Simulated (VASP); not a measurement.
Wanted: the native input for a VASP 6.6.1 run.

```yaml
Task: single point
Functional: PBE
Potentials_or_basis: VASP PAW PBE potentials, release 64 (La, Ta_pv)
Cutoff: 520 eV
k_mesh: 6 × 4 × 4
Occupations: gaussian, width 0.2 eV
Spin: no spin polarisation
Dipole_correction: no
Further_INCAR_settings: ALGO = Fast; EDIFF = 1e-06; NBANDS = 42
```

The structure of La2Ta lies in POSCAR:

```
La2Ta
1.0
   -0.0034335279      0.0008046996     -3.3717007822
    2.6842149856     -4.6852135903      0.0036853305
   -8.0141074614     -4.6630590987     -0.0062427180
La Ta
4 2
Direct
    0.4987000094      1.0000073090      0.9991791847
    0.4986337109      0.4988818072      0.4995240517
    0.0000138203      0.5012564991      0.8327696746
   -0.0007933617     -0.0000410877      0.3327567566
    0.5022477763     -0.0000097321      0.6677122622
    0.5011980447      0.4999052046      0.1680580700
```

These files were run (other wordings do the same):

INCAR

```
PREC = Accurate
ENCUT = 520
EDIFF = 1E-6
ISMEAR = 0
SIGMA = 0.2
LREAL = False
LASPH = True
NELM = 60
ALGO = Fast
ISIF = 2
LWAVE = False
LCHARG = False
GGA = PE
NBANDS = 42
```

KPOINTS

```
regular mesh
0
Gamma
  6 4 4
```

Potentials or basis: VASP PAW PBE potentials, release 64 (La, Ta_pv).

Launch:

```sh
$ cat potpaw_PBE.64/La/POTCAR potpaw_PBE.64/Ta_pv/POTCAR > POTCAR
$ mpirun -np 1 vasp_std > vasp.out
```

It gave:

- Pressure: 0.0 GPa
- Largest force: 0.013 eV/Å
- Band gap on the k mesh: zero (bands 33 and 34 overlap by 0.92 eV)

Caveat: spin-orbit coupling is left out, which moves the levels of the heavy elements.

It took 21 min on 1 thread of Intel(R) Xeon(R) Platinum 8488C (Sapphire Rapids), on a shared host, peak memory 0.5 GiB.
